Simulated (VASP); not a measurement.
# TiO2 in VASP: single point with PBEsol

Aim: the single point of TiO2 with PBEsol.

Program: VASP 6.6.1. These are calculated values, not measurements. Logs are shortened: lines on timing, memory, paths and dates and some standing lists are left out, and cuts for length are marked.

**1. The cell of the first run**

The cell holds a slab with vacuum, 18 atoms: a = 2.939 Å, b = 4.591 Å, c = 28.274 Å, α = 90.00°, β = 90.00°, γ = 90.00°.

**2. Single point, PBEsol**

File INCAR:

```
PREC = Accurate
ENCUT = 520
EDIFF = 1E-6
ISMEAR = 0
SIGMA = 0.05
LREAL = F
LASPH = T
NELM = 120
ALGO = Normal
ISIF = 2
LWAVE = F
LCHARG = F
LDIPOL = T
IDIPOL = 3
DIPOL = 0.5 0.5 0.500
GGA = PS
NBANDS = 87
GGA_COMPAT = F
NELMDL = -8
```

File KPOINTS:

```
regular mesh
0
Gamma
  9 6 1
```

File POSCAR:

```
TiO2
1.0
    2.9389939992      0.0000000000      0.0000000000
    0.0000000000      4.5912476233      0.0000000000
    0.0000000000      0.0000000000     28.2738593696
O Ti
12 6
Direct
    0.5000000000      0.1955612568      0.2652626902
    0.5000000000      0.8044387432      0.3287750777
    0.0000000000      0.3044387432      0.3464551367
    0.0000000000      0.6955612568      0.4099675241
    0.5000000000      0.1955612568      0.4276475831
    0.5000000000      0.8044387432      0.4911599705
    0.0000000000      0.3044387432      0.5088400295
    0.0000000000      0.6955612568      0.5723524169
    0.5000000000      0.1955612568      0.5900324759
    0.5000000000      0.8044387432      0.6535448633
    0.0000000000      0.3044387432      0.6712249223
    0.0000000000      0.6955612568      0.7347373098
    0.0000000000      0.0000000000      0.2970188840
    0.5000000000      0.5000000000      0.3782113304
    0.0000000000      0.0000000000      0.4594037768
    0.5000000000      0.5000000000      0.5405962232
    0.0000000000      0.0000000000      0.6217886696
    0.5000000000      0.5000000000      0.7029811160
```

Potentials or basis: VASP PAW PBE potentials, release 64 (O, Ti_sv).

On the command line:

```
cat potpaw_PBE.64/O/POTCAR potpaw_PBE.64/Ti_sv/POTCAR > POTCAR
mpirun -np 1 vasp_std > vasp.out
```

OUTCAR:

```text
PREC = Accurate
   ENCUT = 520
   EDIFF = 1E-6
   ISMEAR = 0
   LREAL = F
   LASPH = T
   NELM = 120
   ISIF = 2
   GGA = PS
   NELMDL = -8

 ion  position               nearest neighbor table
   1  0.500  0.196  0.265-  13 1.94  13 1.94
   2  0.500  0.804  0.329-  13 1.94  13 1.94  14 1.98
   3  0.000  0.304  0.346-  14 1.94  14 1.94  13 1.98
   4  0.000  0.696  0.410-  14 1.94  14 1.94  15 1.98
   5  0.500  0.196  0.428-  15 1.94  15 1.94  14 1.98
   6  0.500  0.804  0.491-  15 1.94  15 1.94  16 1.98
   7  0.000  0.304  0.509-  16 1.94  16 1.94  15 1.98
   8  0.000  0.696  0.572-  16 1.94  16 1.94  17 1.98
   9  0.500  0.196  0.590-  17 1.94  17 1.94  16 1.98
  10  0.500  0.804  0.654-  17 1.94  17 1.94  18 1.98
  11  0.000  0.304  0.671-  18 1.94  18 1.94  17 1.98
  12  0.000  0.696  0.735-  18 1.94  18 1.94
  13  0.000  0.000  0.297-   2 1.94   2 1.94   1 1.94   1 1.94   3 1.98
  14  0.500  0.500  0.378-   3 1.94   4 1.94   3 1.94   4 1.94   2 1.98   5 1.98
  15  0.000  0.000  0.459-   6 1.94   6 1.94   5 1.94   5 1.94   7 1.98   4 1.98
  16  0.500  0.500  0.541-   7 1.94   7 1.94   8 1.94   8 1.94   6 1.98   9 1.98
  17  0.000  0.000  0.622-   9 1.94  10 1.94   9 1.94  10 1.94   8 1.98  11 1.98
  18  0.500  0.500  0.703-  11 1.94  11 1.94  12 1.94  12 1.94  10 1.98

  LATTYP: Found a simple orthorhombic cell.
 ALAT       =     2.9389939992
 B/A-ratio  =     1.5621833949
 C/A-ratio  =     9.6202507992

  Lattice vectors:

 A1 = (   2.9389939992,   0.0000000000,   0.0000000000)
 A2 = (   0.0000000000,   4.5912476233,   0.0000000000)
 A3 = (   0.0000000000,   0.0000000000,  28.2738593696)

Analysis of symmetry for initial positions (statically):
=====================================================================
 Subroutine PRICEL returns:
 Original cell was already a primitive cell.

 Routine SETGRP: Setting up the symmetry group for a
 simple orthorhombic supercell.

 Subroutine GETGRP returns: Found  4 space group operations
 (whereof  2 operations were pure point group operations)
 out of a pool of  8 trial point group operations.

The static configuration has the point symmetry C_1h.
 The point group associated with its full space group is C_2v.

Analysis of symmetry for dynamics (positions and initial velocities):
=====================================================================
 Subroutine PRICEL returns:
 Original cell was already a primitive cell.

 Routine SETGRP: Setting up the symmetry group for a
 simple orthorhombic supercell.

 Subroutine GETGRP returns: Found  4 space group operations
 (whereof  2 operations were pure point group operations)
 out of a pool of  8 trial point group operations.

The dynamic configuration has the point symmetry C_1h.
 The point group associated with its full space group is C_2v.

 Subroutine INISYM returns: Found  4 space group operations
 (whereof  2 operations are pure point group operations),
 and found     1 'primitive' translations

----------------------------------------------------------------------------------------

                                     Primitive cell

  volume of cell :     381.5175

  direct lattice vectors                    reciprocal lattice vectors
     2.938993999  0.000000000  0.000000000     0.340252481  0.000000000  0.000000000
     0.000000000  4.591247623  0.000000000     0.000000000  0.217805721  0.000000000
     0.000000000  0.000000000 28.273859370     0.000000000  0.000000000  0.035368359

  length of vectors
     2.938993999  4.591247623 28.273859370     0.340252481  0.217805721  0.035368359

  position of ions in fractional coordinates (direct lattice)
     0.500000000  0.195561257  0.265262690
     0.500000000  0.804438743  0.328775078
     0.000000000  0.304438743  0.346455137
     0.000000000  0.695561257  0.409967524
     0.500000000  0.195561257  0.427647583
     0.500000000  0.804438743  0.491159971
[... 10 lines left out ...]
     0.000000000  0.000000000  0.621788670
     0.500000000  0.500000000  0.702981116

  ion indices of the primitive-cell ions
   primitive index   ion index
                 1           1
                 2           2
                 3           3
                 4           4
                 5           5
                 6           6
[... 10 lines left out ...]
                17          17
                18          18

----------------------------------------------------------------------------------------

 KPOINTS: regular mesh

Automatic generation of k-mesh.
 Grid dimensions read from file:
 generate k-points for:    9    6    1

 Generating k-lattice:

  Cartesian coordinates                     Fractional coordinates (reciprocal lattice)
     0.037805831  0.000000000  0.000000000     0.111111111  0.000000000  0.000000000
     0.000000000  0.036300954  0.000000000     0.000000000  0.166666667  0.000000000
     0.000000000  0.000000000  0.035368359     0.000000000  0.000000000  1.000000000

  Length of vectors
     0.037805831  0.036300954  0.035368359

  Shift w.r.t. Gamma in fractional coordinates (k-lattice)
     0.000000000  0.000000000  0.000000000

 Subroutine IBZKPT returns following result:
 ===========================================

 Found     20 irreducible k-points:

 Following reciprocal coordinates:
            Coordinates               Weight
  0.000000  0.000000  0.000000      1.000000
  0.111111  0.000000  0.000000      2.000000
  0.222222  0.000000  0.000000      2.000000
  0.333333  0.000000  0.000000      2.000000
  0.444444  0.000000  0.000000      2.000000
  0.000000  0.166667  0.000000      2.000000
[... 12 lines left out ...]
  0.333333  0.500000  0.000000      2.000000
  0.444444  0.500000  0.000000      2.000000
   k-points           NKPTS =     20   k-points in BZ     NKDIM =     20   number of bands    NBANDS=     87
   number of dos      NEDOS =    301   number of ions     NIONS =     18
   total plane-waves  NPLWV = 181440
   dimension x,y,z NGX =    24 NGY =   36 NGZ =  210
   dimension x,y,z NGXF=    48 NGYF=   72 NGZF=  420
   ions per type =              12   6
   NGX,Y,Z   is equivalent  to a cutoff of  13.58, 13.04, 12.35 a.u.
   NGXF,Y,Z  is equivalent  to a cutoff of  27.15, 26.07, 24.70 a.u.
 SYSTEM =  unknown system
   PREC   = accura    normal or accurate (medium, high low for compatibility)
   ISTART =      0    job   : 0-new  1-cont  2-samecut
   ICHARG =      2    charge: 1-file 2-atom 10-const
   ISPIN  =      1    spin polarized calculation?
   LNONCOLLINEAR =      F non collinear calculations
   LSORBIT =      F    spin-orbit coupling
   LASPH  =      T    aspherical Exc in radial PAW
   ENCUT  =  520.0 eV  38.22 Ry    6.18 a.u.   5.46  8.54 52.57*2*pi/ulx,y,z
   NELM   =    120;   NELMIN=  2; NELMDL= -8     # of ELM steps
   EDIFF  = 0.1E-05   stopping-criterion for ELM
   LREAL  =      F    real-space projection
   EDIFFG = 0.1E-04   stopping-criterion for IOM
   NSW    =      0    number of steps for IOM
   IBRION =     -1    ionic relax: 0-MD 1-quasi-New 2-CG
   NFREE  =      0    steps in history (QN), initial steepest desc. (CG)
   ISIF   =      2    stress and relaxation
   ISYM   =      2    0-nonsym 1-usesym 2-fastsym
   POTIM  = 0.5000    time-step for ionic-motion
   TEBEG  =    0.0;   TEEND  =   0.0 temperature during run
   PSTRESS=    0.0 pullay stress
   NELECT =     144.0000    total number of electrons
   NUPDOWN=      -1.0000    fix difference up-down
   EMIN   =  10.00;   EMAX   =-10.00  energy-range for DOS
   EFERMI =   0.00;   METHOD = LEGACY
   ISMEAR =     0;   SIGMA  =   0.05  broadening in eV -4-tet -1-fermi 0-gaus
   EFERMI_NEDOS =   21; number of points for ismear=-14 and -15
   IALGO  =     38    algorithm
   IMIX   =      4    mixing-type and parameters
     AMIX     =   0.40;   BMIX     =  1.00
     AMIX_MAG =   1.60;   BMIX_MAG =  1.00
  volume/ion in A,a.u.               =      21.20       143.03
  Fermi-wavevector in a.u.,A,eV,Ry     =   1.183107  2.235749 19.044660  1.399743
  Thomas-Fermi vector in A             =   2.319348
   LORBIT       =      0    0 simple, 1 ext, 2 COOP (PROOUT), +10 PAW based schemes
   GGA     = PS    functional components
   LHFCALC =     F    Hartree Fock is set to
   AEXX    =    0.0000 exact exchange contribution
   IVDW    =     0    specifies the selected vdW correction
   LEPSILON=     F    determine dielectric tensor
   LRPA    =     F    only Hartree local field effects (RPA)
 non-spin polarized calculation
 Gauss-broadening in eV      SIGMA  =   0.05
  energy-cutoff  :      520.00
  volume of cell :      381.52
 maximum number of plane-waves:     10343
 NGX is ok and might be reduce to    24

 dipolmoment           0.000000      0.000000     -0.000000 electrons x Angstroem

 number of electron     144.0000035 magnetization

 dipolmoment           0.000000      0.000000      0.000000 electrons x Angstroem

 Free energy of the ion-electron system (eV)
  ---------------------------------------------------
  ext. energy  EPLUGINS =         0.00000000
  ---------------------------------------------------
  free energy    TOTEN  =      -165.57979658 eV

  energy without entropy =     -165.57979658  energy(sigma->0) =     -165.57979658

 E-fermi :  -1.1771     XC(G=0):  -6.2440

 val. band max:       -1.5306033421   @ k =   0.0000   0.0000   0.0000
 cond. band min:       0.5270618171   @ k =   0.0000   0.0000   0.0000
 fundamental gap:      2.0576651592
 Fermi energy:        -1.1770548173

 k-point     1 :       0.0000    0.0000    0.0000
  band No.  band energies     occupation
      1     -58.0247      2.00000
      2     -58.0200      2.00000
      3     -58.0143      2.00000
      4     -58.0099      2.00000
      5     -57.7605      2.00000
      6     -57.7605      2.00000
[... 1729 lines left out ...]
     83       1.9533      0.00000
     84       1.9533      0.00000
 [bands above 84 left out]

------------------------ aborting loop because EDIFF is reached ----------------------------------------

 vacuum level on the upper side and lower side of the slab       (xc-potential included)        -0.133        -0.133

  FORCE on cell =-STRESS in cart. coord.  units (eV):
  Direction    XX          YY          ZZ          XY          YZ          ZX
  --------------------------------------------------------------------------------------
  -------------------------------------------------------------------------------------
  Total       -6.0911349     -3.8657854     -2.6035197      0.0000000      0.0000000      0.0000000
  in kB      -25.5796321    -16.2343091    -10.9334430      0.0000000      0.0000000      0.0000000
  external PRESSURE =     -17.5824614 kB  Pullay stress =       0.0000000 kB

 VOLUME and BASIS-vectors are now :
 -----------------------------------------------------------------------------
  energy-cutoff  :      520.00
  volume of cell :      381.52
      direct lattice vectors                 reciprocal lattice vectors
     2.938993999  0.000000000  0.000000000     0.340252481  0.000000000  0.000000000
     0.000000000  4.591247623  0.000000000     0.000000000  0.217805721  0.000000000
     0.000000000  0.000000000 28.273859370     0.000000000  0.000000000  0.035368359

 POSITION                                       TOTAL-FORCE (eV/Angst)
 -----------------------------------------------------------------------------------
      1.46950      0.89787      7.50000         0.000000     -2.218157      0.967307
      1.46950      3.69338      9.29574         0.000000     -1.121010     -0.029635
      0.00000      1.39775      9.79562         0.000000     -0.498014     -0.382578
      0.00000      3.19349     11.59136         0.000000     -0.074547     -0.073472
      1.46950      0.89787     12.09125         0.000000     -0.038220      0.031450
      1.46950      3.69338     13.88699         0.000000     -0.041318      0.037192
[... 10 lines left out ...]
      0.00000      0.00000     17.58037         0.000000      0.134096      0.029272
      1.46950      2.29562     19.87599         0.000000      3.801162      0.566547
 -----------------------------------------------------------------------------------
    total drift:                                0.000000      0.000068      0.000000

  FREE ENERGIE OF THE ION-ELECTRON SYSTEM (eV)
  ---------------------------------------------------
  free  energy   TOTEN  =      -165.5797965793 eV

  energy  without entropy=     -165.5797965793  energy(sigma->0) =     -165.57979658

 vacuum level on the upper side and lower side of the slab         5.845         5.845
```

Wall time 44 min (1 thread of Oxide Virtual Turin-like, shared host); peak memory 0.66 GiB.

What came out:

```yaml
Free_energy: -165.5798 eV
Largest_force: 3.843 eV/Å
Band_gap_on_the_k_mesh: 2.06 eV
```

Forces in eV/Å, atoms in the order of the input:
```
O    0.000 -2.218  0.967
O    0.000 -1.121 -0.030
O    0.000 -0.498 -0.383
O    0.000 -0.075 -0.073
O    0.000 -0.038  0.031
O    0.000 -0.041  0.037
O    0.000 -0.041 -0.037
O    0.000 -0.038 -0.031
O    0.000 -0.075  0.073
O    0.000 -0.498  0.383
O    0.000 -1.121  0.030
O    0.000 -2.218 -0.967
Ti   0.000  3.801 -0.567
Ti   0.000  0.134 -0.029
Ti   0.000  0.056  0.009
Ti   0.000  0.056 -0.009
Ti   0.000  0.134  0.029
Ti   0.000  3.801  0.567
```

Caveat: the PAW data sets were made with another functional, which shifts forces and pressure a little.
